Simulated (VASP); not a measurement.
# LuO6N3 in VASP: single point with PBE

Aim: the single point of LuO6N3 with PBE.

All numbers are computed with VASP 6.6.1; they aren't measurements. Logs are shortened: lines on timing, memory, paths and dates and some standing lists are left out, and cuts for length are marked.

### 1 The cell of the first run

The cell holds a molecule in a box, 10 atoms: a = 13.120 Å, b = 13.760 Å, c = 11.070 Å, α = 90.00°, β = 90.00°, γ = 90.00°.

### 2 Single point, PBE

Contents of INCAR:

```
SYSTEM = LuN3O6
  PREC = Accurate
  ENCUT = 1000
  EDIFF = 1E-6
  ISMEAR = 0
  SIGMA = 0.01
  LREAL = .False.
  LASPH = .True.
  NELM = 120
  ALGO = Normal
  ISIF = 2
  LWAVE = .False.
  LCHARG = .True.
  GGA = PE
  LELF = .True.
  LVHAR = .True.
  NBANDS = 49
  GGA_COMPAT = .False.
  NELMDL = -8
```

Contents of KPOINTS:

```
Automatic mesh
0
Gamma
  1 1 1
  0 0 0
```

Contents of POSCAR:

```
LuN3O6
1.0
   13.1200000000      0.0000000000      0.0000000000
    0.0000000000     13.7600000000      0.0000000000
    0.0000000000      0.0000000000     11.0700000000
Lu O N
1 6 3
Direct
    0.4476791200      0.4999309600      0.5000198700
    0.6032080800      0.5121010200      0.5935365900
    0.6032080800      0.4877601700      0.4065040700
    0.3588605200      0.6222732600      0.5935365900
    0.3809687500      0.6344433100      0.4065040700
    0.3809679900      0.3654186000      0.5935365900
    0.3588605200      0.3775886600      0.4065040700
    0.6570602100      0.4999302300      0.5000198700
    0.3429885700      0.6728270300      0.5000198700
    0.3429878000      0.3270348800      0.5000198700
```

Potentials or basis: VASP PAW PBE potentials, release 64 (Lu, O_h, N_h).

The run is started by

```
$ cat potpaw_PBE.64/Lu/POTCAR potpaw_PBE.64/O_h/POTCAR potpaw_PBE.64/N_h/POTCAR > POTCAR
$ mpirun -np 1 vasp_gam > vasp.out
```

OUTCAR:

```text
SYSTEM = LuN3O6
   PREC = Accurate
   ENCUT = 1000
   EDIFF = 1E-6
   ISMEAR = 0
   LREAL = .False.
   LASPH = .True.
   NELM = 120
   ISIF = 2
   GGA = PE
   NELMDL = -8

 ion  position               nearest neighbor table
   1  0.448  0.500  0.500-   5 2.29   3 2.29   7 2.29   2 2.29   6 2.29   4 2.29
   2  0.603  0.512  0.594-   8 1.26   1 2.29
   3  0.603  0.488  0.407-   8 1.26   1 2.29
   4  0.359  0.622  0.594-   9 1.26   1 2.29
   5  0.381  0.634  0.407-   9 1.26   1 2.29
   6  0.381  0.365  0.594-  10 1.26   1 2.29
   7  0.359  0.378  0.407-  10 1.26   1 2.29
   8  0.657  0.500  0.500-   3 1.26   2 1.26
   9  0.343  0.673  0.500-   5 1.26   4 1.26
  10  0.343  0.327  0.500-   7 1.26   6 1.26

  LATTYP: Found a simple orthorhombic cell.
 ALAT       =    11.0700000000
 B/A-ratio  =     1.1851851852
 C/A-ratio  =     1.2429990967

  Lattice vectors:

 A1 = (   0.0000000000,   0.0000000000,  11.0700000000)
 A2 = (  13.1200000000,   0.0000000000,   0.0000000000)
 A3 = (   0.0000000000,  13.7600000000,   0.0000000000)

Analysis of symmetry for initial positions (statically):
=====================================================================
 Subroutine PRICEL returns:
 Original cell was already a primitive cell.

 Routine SETGRP: Setting up the symmetry group for a
 simple orthorhombic supercell.

 Subroutine GETGRP returns: Found  2 space group operations
 (whereof  1 operations were pure point group operations)
 out of a pool of  8 trial point group operations.

The static configuration has the point symmetry C_1 .
 The point group associated with its full space group is C_2 .

Analysis of symmetry for dynamics (positions and initial velocities):
=====================================================================
 Subroutine PRICEL returns:
 Original cell was already a primitive cell.

 Routine SETGRP: Setting up the symmetry group for a
 simple orthorhombic supercell.

 Subroutine GETGRP returns: Found  2 space group operations
 (whereof  1 operations were pure point group operations)
 out of a pool of  8 trial point group operations.

The dynamic configuration has the point symmetry C_1 .
 The point group associated with its full space group is C_2 .

 Subroutine INISYM returns: Found  2 space group operations
 (whereof  1 operations are pure point group operations),
 and found     1 'primitive' translations

----------------------------------------------------------------------------------------

                                     Primitive cell

  volume of cell :    1998.4804

  direct lattice vectors                    reciprocal lattice vectors
    13.120000000  0.000000000  0.000000000     0.076219512  0.000000000  0.000000000
     0.000000000 13.760000000  0.000000000     0.000000000  0.072674419  0.000000000
     0.000000000  0.000000000 11.070000000     0.000000000  0.000000000  0.090334237

  length of vectors
    13.120000000 13.760000000 11.070000000     0.076219512  0.072674419  0.090334237

  position of ions in fractional coordinates (direct lattice)
     0.447679120  0.499930960  0.500019870
     0.603208080  0.512101020  0.593536590
     0.603208080  0.487760170  0.406504070
     0.358860520  0.622273260  0.593536590
     0.380968750  0.634443310  0.406504070
     0.380967990  0.365418600  0.593536590
     0.358860520  0.377588660  0.406504070
     0.657060210  0.499930230  0.500019870
     0.342988570  0.672827030  0.500019870
     0.342987800  0.327034880  0.500019870

  ion indices of the primitive-cell ions
   primitive index   ion index
                 1           1
                 2           2
                 3           3
                 4           4
                 5           5
                 6           6
                 7           7
                 8           8
                 9           9
                10          10

----------------------------------------------------------------------------------------

 KPOINTS: Automatic mesh

Automatic generation of k-mesh.
 Grid dimensions read from file:
 generate k-points for:    1    1    1

 Generating k-lattice:

  Cartesian coordinates                     Fractional coordinates (reciprocal lattice)
     0.076219512  0.000000000  0.000000000     1.000000000  0.000000000  0.000000000
     0.000000000  0.072674419  0.000000000     0.000000000  1.000000000  0.000000000
     0.000000000  0.000000000  0.090334237     0.000000000  0.000000000  1.000000000

  Length of vectors
     0.076219512  0.072674419  0.090334237

  Shift w.r.t. Gamma in fractional coordinates (k-lattice)
     0.000000000  0.000000000  0.000000000

 Subroutine IBZKPT returns following result:
 ===========================================

 Found      1 irreducible k-points:

 Following reciprocal coordinates:
            Coordinates               Weight
  0.000000  0.000000  0.000000      1.000000
   k-points           NKPTS =      1   k-points in BZ     NKDIM =      1   number of bands    NBANDS=     49
   number of dos      NEDOS =    301   number of ions     NIONS =     10
   total plane-waves  NPLWV = ******
   dimension x,y,z NGX =   140 NGY =  144 NGZ =  120
   dimension x,y,z NGXF=   280 NGYF=  288 NGZF=  240
   ions per type =               1   6   3
   NGX,Y,Z   is equivalent  to a cutoff of  17.74, 17.40, 18.02 a.u.
   NGXF,Y,Z  is equivalent  to a cutoff of  35.48, 34.80, 36.04 a.u.
 SYSTEM =  LuN3O6
   PREC   = accura    normal or accurate (medium, high low for compatibility)
   ISTART =      0    job   : 0-new  1-cont  2-samecut
   ICHARG =      2    charge: 1-file 2-atom 10-const
   ISPIN  =      1    spin polarized calculation?
   LNONCOLLINEAR =      F non collinear calculations
   LSORBIT =      F    spin-orbit coupling
   LASPH  =      T    aspherical Exc in radial PAW
   ENCUT  = 1000.0 eV  73.50 Ry    8.57 a.u.  33.83 35.48 28.54*2*pi/ulx,y,z
   NELM   =    120;   NELMIN=  2; NELMDL= -8     # of ELM steps
   EDIFF  = 0.1E-05   stopping-criterion for ELM
   LREAL  =      F    real-space projection
   EDIFFG = 0.1E-04   stopping-criterion for IOM
   NSW    =      0    number of steps for IOM
   IBRION =     -1    ionic relax: 0-MD 1-quasi-New 2-CG
   NFREE  =      0    steps in history (QN), initial steepest desc. (CG)
   ISIF   =      2    stress and relaxation
   ISYM   =      2    0-nonsym 1-usesym 2-fastsym
   POTIM  = 0.5000    time-step for ionic-motion
   TEBEG  =    0.0;   TEEND  =   0.0 temperature during run
   PSTRESS=    0.0 pullay stress
   NELECT =      76.0000    total number of electrons
   NUPDOWN=      -1.0000    fix difference up-down
   EMIN   =  10.00;   EMAX   =-10.00  energy-range for DOS
   EFERMI =   0.00;   METHOD = LEGACY
   ISMEAR =     0;   SIGMA  =   0.01  broadening in eV -4-tet -1-fermi 0-gaus
   EFERMI_NEDOS =   21; number of points for ismear=-14 and -15
   IALGO  =     38    algorithm
   IMIX   =      4    mixing-type and parameters
     AMIX     =   0.40;   BMIX     =  1.00
     AMIX_MAG =   1.60;   BMIX_MAG =  1.00
  volume/ion in A,a.u.               =     199.85      1348.64
  Fermi-wavevector in a.u.,A,eV,Ry     =   0.550528  1.040347  4.123668  0.303081
  Thomas-Fermi vector in A             =   1.582135
   LORBIT       =      0    0 simple, 1 ext, 2 COOP (PROOUT), +10 PAW based schemes
   GGA     = PE    functional components
   LHFCALC =     F    Hartree Fock is set to
   AEXX    =    0.0000 exact exchange contribution
   IVDW    =     0    specifies the selected vdW correction
   LEPSILON=     F    determine dielectric tensor
   LRPA    =     F    only Hartree local field effects (RPA)
 non-spin polarized calculation
 Gauss-broadening in eV      SIGMA  =   0.01
  energy-cutoff  :     1000.00
  volume of cell :     1998.48
 maximum number of plane-waves:     71787
 NGX is ok and might be reduce to   140

 number of electron      76.0000006 magnetization

 Free energy of the ion-electron system (eV)
  ---------------------------------------------------
  ext. energy  EPLUGINS =         0.00000000
  ---------------------------------------------------
  free energy    TOTEN  =       -67.23116908 eV

  energy without entropy =      -67.23116908  energy(sigma->0) =      -67.23116908

 E-fermi :  -6.5110     XC(G=0):  -1.0898

 val. band max:       -6.7111926779   @ k =   0.0000   0.0000   0.0000
 cond. band min:      -3.9031864953   @ k =   0.0000   0.0000   0.0000
 fundamental gap:      2.8080061826
 Fermi energy:        -6.5110374729

 k-point     1 :       0.0000    0.0000    0.0000
  band No.  band energies     occupation
      1     -61.7363      2.00000
      2     -32.7921      2.00000
      3     -32.7906      2.00000
      4     -32.5300      2.00000
      5     -30.8696      2.00000
      6     -30.4656      2.00000
[... 41 lines left out ...]
     48       0.3740      0.00000
     49       0.6006      0.00000

------------------------ aborting loop because EDIFF is reached ----------------------------------------

  FORCE on cell =-STRESS in cart. coord.  units (eV):
  Direction    XX          YY          ZZ          XY          YZ          ZX
  --------------------------------------------------------------------------------------
  -------------------------------------------------------------------------------------
  Total        0.1729456      0.1698266      5.6706656      0.0000000      0.0016823      0.0000000
  in kB        0.1386501      0.1361496      4.5461601      0.0000000      0.0013487      0.0000000
  external PRESSURE =       1.6069866 kB  Pullay stress =       0.0000000 kB

 VOLUME and BASIS-vectors are now :
 -----------------------------------------------------------------------------
  energy-cutoff  :     1000.00
  volume of cell :     1998.48
      direct lattice vectors                 reciprocal lattice vectors
    13.120000000  0.000000000  0.000000000     0.076219512  0.000000000  0.000000000
     0.000000000 13.760000000  0.000000000     0.000000000  0.072674419  0.000000000
     0.000000000  0.000000000 11.070000000     0.000000000  0.000000000  0.090334237

 POSITION                                       TOTAL-FORCE (eV/Angst)
 -----------------------------------------------------------------------------------
      5.87355      6.87905      5.53522        -0.011560      0.000000      0.000000
      7.91409      7.04651      6.57045        -0.423974      0.129825      0.919447
      7.91409      6.71158      4.50000        -0.423974     -0.129825     -0.919447
      4.70825      8.56248      6.57045         0.102980     -0.435826      0.918378
      4.99831      8.72994      4.50000         0.327458     -0.307337     -0.920156
      4.99830      5.02816      6.57045         0.327458      0.307337      0.920156
      4.70825      5.19562      4.50000         0.102980      0.435826     -0.918378
      8.62063      6.87904      5.53522         0.672155      0.000000      0.000000
      4.50001      9.25810      5.53522        -0.336762      0.583719      0.001325
      4.50000      4.50000      5.53522        -0.336762     -0.583719     -0.001325
 -----------------------------------------------------------------------------------
    total drift:                               -0.001549      0.037315     -0.066158

  FREE ENERGIE OF THE ION-ELECTRON SYSTEM (eV)
  ---------------------------------------------------
  free  energy   TOTEN  =       -67.2311690756 eV

  energy  without entropy=      -67.2311690756  energy(sigma->0) =      -67.23116908
```

Run time: 22 min. Hardware: 1 thread of Intel Xeon Platinum 8259CL at 2.50GHz (Skylake/Cascade Lake), shared host; peak memory 3.4 GiB.

What came out:

```yaml
Free_energy: -67.2312 eV
Largest_force: 1.024 eV/Å
Gap_between_the_frontier_levels: 2.81 eV
```

Forces on the atoms (eV/Å):
```
Lu  -0.012  0.000  0.000
O   -0.424  0.130  0.919
O   -0.424 -0.130 -0.919
O    0.103 -0.436  0.918
O    0.327 -0.307 -0.920
O    0.327  0.307  0.920
O    0.103  0.436 -0.918
N    0.672  0.000  0.000
N   -0.337  0.584  0.001
N   -0.337 -0.584 -0.001
```

Levels at points of the mesh, in eV from the valence-band top:
```csv
k point,band 34,band 35,band 36,band 37,band 38,band 39,band 40,band 41,band 42,band 43
"(0.00, 0.00, 0.00)",-1.17,-0.87,-0.64,-0.01,0.00,2.81,2.82,3.34,4.70,6.19
```

Caveat: spin-orbit coupling is left out, which moves the levels of the heavy elements.
